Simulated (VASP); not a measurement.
# TiO2 in VASP: notebook

TiO2 is run at these levels: PBE+U; tasks: single point.

Program: VASP 6.6.1. These are calculated values, not measurements. Logs are shortened: lines on timing, memory, paths and dates and some standing lists are left out, and cuts for length are marked.

## 1. The cell of the first run

The typed cell holds 6 atoms: a = 3.776 Å, b = 3.776 Å, c = 5.525 Å, α = 109.98°, β = 109.98°, γ = 90.00°.

## 2. Single point, PBE+U (atoms shifted along a free coordinate)

INCAR reads:

```
SYSTEM = TiO2
PREC     = Accurate       ! precision mode
ENCUT    = 520            ! plane-wave cutoff, eV
EDIFF    = 1E-6           ! SCF threshold, eV
ISMEAR   = 0              ! smearing method
SIGMA    = 0.05           ! smearing width, eV
LREAL    = .FALSE.        ! projectors in reciprocal space
LASPH    = .TRUE.         ! aspherical terms in the spheres
NELM     = 150            ! most SCF steps
ALGO     = Normal         ! electronic algorithm
ISIF     = 2              ! what is computed and relaxed
LWAVE    = .FALSE.        ! write WAVECAR
LCHARG   = .FALSE.        ! write CHGCAR
LMAXMIX  = 4              ! l up to which the mixer works
LDAU     = .TRUE.         ! DFT+U
LDAUTYPE = 2            
LDAUL    = 2 -1           ! shell
LDAUU    = 4 0            ! U, eV
LDAUJ    = 0 0          
LDAUPRINT= 1            
GGA      = PE             ! functional
NBANDS   = 33             ! bands
```

KPOINTS reads:

```
regular mesh
0
G
  6 6 6
  0 0 0
```

POSCAR reads:

```
TiO2
1.0
    2.6701204572     -2.6701946565     -0.0199245427
    2.6701204572      2.6701946565     -0.0199245427
   -2.6338973555      0.0000000000      4.8568563500
Ti O
2 4
Direct
    0.1250069486      0.8749930514      0.2500000000
    0.8749930514      0.1250069486      0.7500000000
    0.3424929808      0.0925162561      0.6849956835
    0.6575070192      0.9074837439      0.3150043165
    0.9074837439      0.6575070192      0.8150043165
    0.0925162561      0.3424929808      0.1849956835
```

Potentials or basis: VASP PAW PBE potentials, release 64 (Ti_sv, O).

Run with:

```console
$ cat potpaw_PBE.64/Ti_sv/POTCAR potpaw_PBE.64/O/POTCAR > POTCAR
$ mpirun -np 1 vasp_std > vasp.out
```

OUTCAR:

```text
SYSTEM = TiO2
   PREC = Accurate
   ENCUT = 520
   EDIFF = 1E-6
   ISMEAR = 0
   LREAL = .FALSE.
   LASPH = .TRUE.
   NELM = 150
   ISIF = 2
   GGA = PE

 ion  position               nearest neighbor table
   1  0.125  0.875  0.250-   4 1.91   6 1.91   6 1.91   4 1.91   3 2.10   5 2.10
   2  0.875  0.125  0.750-   5 1.91   3 1.91   5 1.91   3 1.91   6 2.10   4 2.10
   3  0.342  0.093  0.685-   2 1.91   2 1.91   1 2.10
   4  0.658  0.907  0.315-   1 1.91   1 1.91   2 2.10
   5  0.907  0.658  0.815-   2 1.91   2 1.91   1 2.10
   6  0.093  0.342  0.185-   1 1.91   1 1.91   2 2.10

  LATTYP: Found a base centered monoclinic cell.
 ALAT       =     5.3403895900
 B/A-ratio  =     0.9999999481
 C/A-ratio  =     1.0345830161
 COS(beta)  =    -0.4832630161

  Lattice vectors:

 A1 = (   2.6701204572,  -2.6701946565,  -0.0199245427)
 A2 = (   2.6701204572,   2.6701946565,  -0.0199245427)
 A3 = (  -2.6338973555,   0.0000000000,   4.8568563500)

Analysis of symmetry for initial positions (statically):
=====================================================================
 Subroutine PRICEL returns:
 Original cell was already a primitive cell.

 Routine SETGRP: Setting up the symmetry group for a
 base centered monoclinic supercell.

 Subroutine GETGRP returns: Found  4 space group operations
 (whereof  2 operations were pure point group operations)
 out of a pool of  4 trial point group operations.

The static configuration has the point symmetry S_2 .
 The point group associated with its full space group is C_2h.

Analysis of symmetry for dynamics (positions and initial velocities):
=====================================================================
 Subroutine PRICEL returns:
 Original cell was already a primitive cell.

 Routine SETGRP: Setting up the symmetry group for a
 base centered monoclinic supercell.

[... 197 lines left out ...]
 -0.0000 -0.0000  0.0016  0.0976 -0.0002
 -0.0000 -0.0000  0.0000 -0.0002  0.1205

spin component  2

  0.2700 -0.0013  0.0000 -0.0000 -0.0000
 -0.0013  0.0976  0.0000 -0.0000 -0.0000
  0.0000  0.0000  0.2226  0.0016  0.0000
 -0.0000 -0.0000  0.0016  0.0976 -0.0002
 -0.0000 -0.0000  0.0000 -0.0002  0.1205

 occupancies and eigenvectors

  o =  0.0976  v = -0.0000 -0.0000  0.0130 -0.9999 -0.0076  0.0000  0.0000  0.0000  0.0000  0.0000      0.0000  0.0000  0.0000  0.0000  0.0000  0.0000  0.0000  0.0000  0.0000  0.0000
  o =  0.0976  v =  0.0000  0.0000  0.0000  0.0000  0.0000 -0.0000 -0.0000  0.0130 -0.9999 -0.0076      0.0000  0.0000  0.0000  0.0000  0.0000  0.0000  0.0000  0.0000  0.0000  0.0000
  o =  0.0976  v =  0.0000  0.0000  0.0000  0.0000  0.0000  0.0075  1.0000  0.0000 -0.0000 -0.0000      0.0000  0.0000  0.0000  0.0000  0.0000  0.0000  0.0000  0.0000  0.0000  0.0000
  o =  0.0976  v =  0.0075  1.0000  0.0000 -0.0000 -0.0000  0.0000  0.0000  0.0000  0.0000  0.0000      0.0000  0.0000  0.0000  0.0000  0.0000  0.0000  0.0000  0.0000  0.0000  0.0000
  o =  0.1205  v =  0.0000  0.0000  0.0000 -0.0076  1.0000  0.0000  0.0000  0.0000  0.0000  0.0000      0.0000  0.0000  0.0000  0.0000  0.0000  0.0000  0.0000  0.0000  0.0000  0.0000
  o =  0.1205  v =  0.0000  0.0000  0.0000  0.0000  0.0000  0.0000  0.0000  0.0000 -0.0076  1.0000      0.0000  0.0000  0.0000  0.0000  0.0000  0.0000  0.0000  0.0000  0.0000  0.0000
  o =  0.2227  v =  0.0000 -0.0000 -0.9999 -0.0130 -0.0000  0.0000  0.0000  0.0000  0.0000  0.0000      0.0000  0.0000  0.0000  0.0000  0.0000  0.0000  0.0000  0.0000  0.0000  0.0000
  o =  0.2227  v =  0.0000  0.0000  0.0000  0.0000  0.0000  0.0000 -0.0000 -0.9999 -0.0130 -0.0000      0.0000  0.0000  0.0000  0.0000  0.0000  0.0000  0.0000  0.0000  0.0000  0.0000
  o =  0.2700  v = -1.0000  0.0075 -0.0000 -0.0000  0.0000  0.0000  0.0000  0.0000  0.0000  0.0000      0.0000  0.0000  0.0000  0.0000  0.0000  0.0000  0.0000  0.0000  0.0000  0.0000
  o =  0.2700  v =  0.0000  0.0000  0.0000  0.0000  0.0000 -1.0000  0.0075 -0.0000 -0.0000  0.0000      0.0000  0.0000  0.0000  0.0000  0.0000  0.0000  0.0000  0.0000  0.0000  0.0000

 number of electron      48.0000001 magnetization

 Free energy of the ion-electron system (eV)
  ---------------------------------------------------
  ext. energy  EPLUGINS =         0.00000000
  ---------------------------------------------------
  free energy    TOTEN  =       -48.15071089 eV

  energy without entropy =      -48.15071089  energy(sigma->0) =      -48.15071089

 E-fermi :   4.1519     XC(G=0): -10.7357

 val. band max:        3.8109125661   @ k =   0.5000   0.5000  -0.0000
 cond. band min:       6.1230531753   @ k =   0.0000   0.0000   0.0000
 fundamental gap:      2.3121406092
 Fermi energy:         4.1519290462

 k-point     1 :       0.0000    0.0000    0.0000
  band No.  band energies     occupation
      1     -53.9764      2.00000
      2     -53.9284      2.00000
      3     -30.3416      2.00000
      4     -30.1332      2.00000
      5     -30.1332      2.00000
      6     -30.0777      2.00000
[... 853 lines left out ...]
     32       9.3195      0.00000
     33       9.7724      0.00000

 [... further k-points ...]

------------------------ aborting loop because EDIFF is reached ----------------------------------------

  FORCE on cell =-STRESS in cart. coord.  units (eV):
  Direction    XX          YY          ZZ          XY          YZ          ZX
  --------------------------------------------------------------------------------------
  -------------------------------------------------------------------------------------
  Total        6.0305238      6.0305228     -2.5191171      0.0000000      0.0000000     -0.0638572
  in kB      140.0772527    140.0772286    -58.5141543      0.0000000      0.0000000     -1.4832765
  external PRESSURE =      73.8801090 kB  Pullay stress =       0.0000000 kB

 VOLUME and BASIS-vectors are now :
 -----------------------------------------------------------------------------
  energy-cutoff  :      520.00
  volume of cell :       68.98
      direct lattice vectors                 reciprocal lattice vectors
     2.670120457 -2.670194657 -0.019924543     0.188018323 -0.187252266  0.101963272
     2.670120457  2.670194657 -0.019924543     0.188018323  0.187252266  0.101963272
    -2.633897355  0.000000000  4.856856350     0.001542635  0.000000000  0.206731077

 POSITION                                       TOTAL-FORCE (eV/Angst)
 -----------------------------------------------------------------------------------
      2.01165      2.00261      1.19429         0.000000      0.000175     -0.000000
      0.69470     -2.00261      3.62272         0.000000     -0.000175      0.000000
     -0.64268     -0.66749      3.31826        -0.009340     -0.000056     -1.176426
      3.34902      0.66749      1.49875         0.009340      0.000056      1.176426
      2.03208     -0.66749      3.92718         0.009340     -0.000056      1.176426
      0.67427      0.66749      0.88983        -0.009340      0.000056     -1.176426
 -----------------------------------------------------------------------------------
    total drift:                               -0.000000      0.000000      0.000000

  FREE ENERGIE OF THE ION-ELECTRON SYSTEM (eV)
  ---------------------------------------------------
  free  energy   TOTEN  =       -48.1507108880 eV

  energy  without entropy=      -48.1507108880  energy(sigma->0) =      -48.15071089
```

Wall time 61 s (1 thread of Intel Xeon 6975P-C (Granite Rapids), shared host); peak memory 0.25 GiB.

Results:

```
Free energy            : -48.1507 eV
Pressure               : 7.4 GPa
Largest force          : 1.176 eV/Å
Band gap on the k mesh : 2.31 eV (least direct gap 2.94 eV)
```

Forces in eV/Å, atoms in the order of the input:
```
Ti   0.000  0.000  0.000
Ti   0.000  0.000  0.000
O   -0.009  0.000 -1.176
O    0.009  0.000  1.176
O    0.009  0.000  1.176
O   -0.009  0.000 -1.176
```

Eigenvalues of the final occupation matrices:
```tsv
site	spin	trace	eigenvalues
site 1 d	1	0.81	0.10 0.10 0.12 0.22 0.27
site 1 d	2	0.81	0.10 0.10 0.12 0.22 0.27
site 2 d	1	0.81	0.10 0.10 0.12 0.22 0.27
site 2 d	2	0.81	0.10 0.10 0.12 0.22 0.27
```

Caveat: the cell differs from its parent crystal (atoms shifted along a free coordinate); the stress differs along the axes, from -6 to 14 GPa; forces of over 1 eV/Å act on the atoms, so gaps and moduli don't describe the material at rest.

## 3. Single point, PBE+U (atoms shifted along a free coordinate)

INCAR reads:

```
SYSTEM = TiO2
PREC = Accurate
ENCUT = 520
EDIFF = 1E-6
ISMEAR = 0
SIGMA = 0.05
LREAL = .FALSE.
LASPH = .TRUE.
NELM = 150
ALGO = Normal
ISIF = 2
LWAVE = .FALSE.
LCHARG = .FALSE.
LMAXMIX = 4
LDAU = .TRUE.
LDAUTYPE = 2
LDAUL = 2 -1
LDAUU = 4 0
LDAUJ = 0 0
LDAUPRINT = 1
GGA = PE
NBANDS = 33
```

KPOINTS is that of step 2.

POSCAR reads:

```
TiO2
1.0
    2.6847502805     -2.6848248863     -0.0200337111
    2.6847502805      2.6848248863     -0.0200337111
   -2.6483287093      0.0000000000      4.8834674903
Ti O
2 4
Direct
    0.1250069486      0.8749930514      0.2500000000
    0.8749930514      0.1250069486      0.7500000000
    0.3394254028      0.0894486781      0.6788605275
    0.6605745972      0.9105513219      0.3211394725
    0.9105513219      0.6605745972      0.8211394725
    0.0894486781      0.3394254028      0.1788605275
```

Potentials or basis: VASP PAW PBE potentials, release 64 (Ti_sv, O).

Run with:

```console
$ cat potpaw_PBE.64/Ti_sv/POTCAR potpaw_PBE.64/O/POTCAR > POTCAR
$ mpirun -np 1 vasp_std > vasp.out
```

Run time: 60 s. Hardware: 1 thread of Intel Xeon 6975P-C (Granite Rapids), shared host; peak memory 0.25 GiB.

It converged, with:

```yaml
Free_energy: -48.3191 eV
Pressure: 4.4 GPa
Largest_force: 0.923 eV/Å
Band_gap_on_the_k_mesh: 2.39 eV (least direct gap 2.93 eV)
```

Forces in eV/Å, atoms in the order of the input:
```
Ti   0.000  0.000  0.000
Ti   0.000  0.000  0.000
O   -0.007  0.000 -0.923
O    0.007  0.000  0.923
O    0.007  0.000  0.923
O   -0.007  0.000 -0.923
```

Stress tensor (GPa, compression positive):
```
 9.24  0.00 -0.11
 0.00  9.24  0.00
-0.11  0.00 -5.36
```

Levels at points of the mesh, in eV from the valence-band top:
```
           k point  band 22  band 23  band 24  band 25  band 26  band 27
(0.00, 0.00, 0.00)    -0.95    -0.61    -0.61     2.39     3.06     3.80
(0.50, 0.00, 0.00)    -1.27    -1.10    -0.86     3.49     3.49     3.67
(0.50, 0.50, 0.00)    -2.35     0.00     0.00     3.60     3.60     4.01
(0.00, 0.00, 0.50)    -1.55    -0.34    -0.34     2.71     2.71     3.86
(0.50, 0.00, 0.50)    -1.27    -1.10    -0.86     3.49     3.49     3.67
(0.50, 0.50, 0.50)    -2.35     0.00     0.00     3.60     3.60     4.01
```

Eigenvalues of the final occupation matrices:
```
    site  spin  trace               eigenvalues
site 1 d     1   0.80  0.10 0.10 0.12 0.23 0.26
site 1 d     2   0.80  0.10 0.10 0.12 0.23 0.26
site 2 d     1   0.80  0.10 0.10 0.12 0.23 0.26
site 2 d     2   0.80  0.10 0.10 0.12 0.23 0.26
```

Caveat: the cell differs from its parent crystal (atoms shifted along a free coordinate); the stress differs along the axes, from -5 to 9 GPa.

## 4. Single point, PBE+U (atoms shifted along a free coordinate)

INCAR reads:

```
SYSTEM = TiO2
ALGO = Normal ; EDIFF = 1E-6
ENCUT = 1340 ; GGA = PE
GGA_COMPAT = .False. ; ISIF = 2
ISMEAR = 0 ; LASPH = .True.
LCHARG = .False. ; LDAU = .True.
LDAUJ = 0 0 ; LDAUL = 2 -1
LDAUPRINT = 1 ; LDAUTYPE = 2
LDAUU = 4 0 ; LMAXMIX = 4
LREAL = .False. ; LWAVE = .False.
NBANDS = 33 ; NELM = 200
PREC = Accurate ; SIGMA = 0.05
```

KPOINTS reads:

```
k-points
0
Gamma
  6 6 6
  0 0 0
```

POSCAR reads:

```
TiO2
1.0
    2.6403699524     -2.6404433249     -0.0197025433
    2.6403699524      2.6404433249     -0.0197025433
   -2.6045504488      0.0000000000      4.8027412153
Ti O
2 4
Direct
    0.1250069486      0.8749930514      0.2500000000
    0.8749930514      0.1250069486      0.7500000000
    0.3240875128      0.0741107881      0.6481847475
    0.6759124872      0.9258892119      0.3518152525
    0.9258892119      0.6759124872      0.8518152525
    0.0741107881      0.3240875128      0.1481847475
```

Potentials or basis: VASP PAW PBE potentials, release 64 (Ti_sv, O_h).

Run with:

```console
$ cat potpaw_PBE.64/Ti_sv/POTCAR potpaw_PBE.64/O_h/POTCAR > POTCAR
$ mpirun -np 1 vasp_std > vasp.out
```

Run time: 14 min. Hardware: 1 thread of Intel Xeon Platinum 8259CL at 2.50GHz (Skylake/Cascade Lake), shared host; peak memory 0.72 GiB.

Results (log left out):

| Quantity | Value |
| --- | --- |
| Free energy | -47.9251 eV |
| Pressure | 24.7 GPa |
| Largest force | 1.849 eV/Å |
| Band gap on the k mesh | 2.95 eV (least direct gap 3.20 eV) |

Forces in eV/Å, atoms in the order of the input:
```
Ti   0.000  0.000  0.000
Ti   0.000  0.000  0.000
O    0.014  0.000  1.849
O   -0.014  0.000 -1.849
O   -0.014  0.000 -1.849
O    0.014  0.000  1.849
```

Stress tensor (GPa, compression positive):
```
19.54  0.00  0.11
 0.00 19.53  0.00
 0.11  0.00 35.13
```

Levels at points of the mesh, in eV from the valence-band top:
```csv
k point,band 22,band 23,band 24,band 25,band 26,band 27
"(0.00, 0.00, 0.00)",-0.58,-0.43,-0.43,2.95,3.74,5.05
"(0.50, 0.00, 0.00)",-0.92,-0.69,-0.58,3.99,4.28,4.33
"(0.50, 0.50, 0.00)",-1.85,-0.26,-0.26,4.00,4.00,4.48
"(0.00, 0.00, 0.50)",-1.09,0.00,0.00,3.33,3.33,4.70
"(0.50, 0.00, 0.50)",-0.92,-0.69,-0.58,3.99,4.28,4.33
"(0.50, 0.50, 0.50)",-1.85,-0.26,-0.26,4.00,4.00,4.48
```

Eigenvalues of the final occupation matrices:
```tsv
site	spin	trace	eigenvalues
site 1 d	1	0.85	0.10 0.11 0.11 0.25 0.28
site 1 d	2	0.85	0.10 0.11 0.11 0.25 0.28
site 2 d	1	0.85	0.10 0.11 0.11 0.25 0.28
site 2 d	2	0.85	0.10 0.11 0.11 0.25 0.28
```

Caveat: the cell differs from its parent crystal (atoms shifted along a free coordinate); the stress differs along the axes, from 20 to 35 GPa; forces of over 1 eV/Å act on the atoms, so gaps and moduli don't describe the material at rest. A k mesh can miss the band edges.

## 5. Overview

| potentials or basis | cell | cutoff (eV) | gap on the mesh (eV) | pressure (GPa) | largest force (eV/Å) |
| --- | --- | --- | --- | --- | --- |
| VASP PAW PBE potentials, release 64 (Ti_sv, O) | a = 3.776, b = 3.776, c = 5.525 Å, angles 110.0, 110.0, 90.0°, 6 atoms, atomic positions A | 520 | 2.31 | 7.4 | 1.18 |
| VASP PAW PBE potentials, release 64 (Ti_sv, O) | a = 3.797, b = 3.797, c = 5.555 Å, angles 110.0, 110.0, 90.0°, 6 atoms, atomic positions B | 520 | 2.39 | 4.4 | 0.92 |
| VASP PAW PBE potentials, release 64 (Ti_sv, O_h) | a = 3.734, b = 3.734, c = 5.464 Å, angles 110.0, 110.0, 90.0°, 6 atoms, atomic positions C | 1340 | 2.95 | 24.7 | 1.85 |

Alike in all rows: task single point; level PBE+U; no spin polarisation; Ti d U = 4.0 eV; k mesh 6 × 6 × 6; smearing gaussian 0.05 eV.

Caveats: forces of over 1 eV/Å act on the atoms, so gaps and moduli don't describe the material at rest (at least some runs); the stress differs along the axes, from -6 to 14 GPa (at least some runs); the stress differs along the axes, from -5 to 9 GPa (at least some runs); the stress differs along the axes, from 20 to 35 GPa (at least some runs).

Total energies depend on the potentials used, so only differences within one code and one set of settings carry meaning.
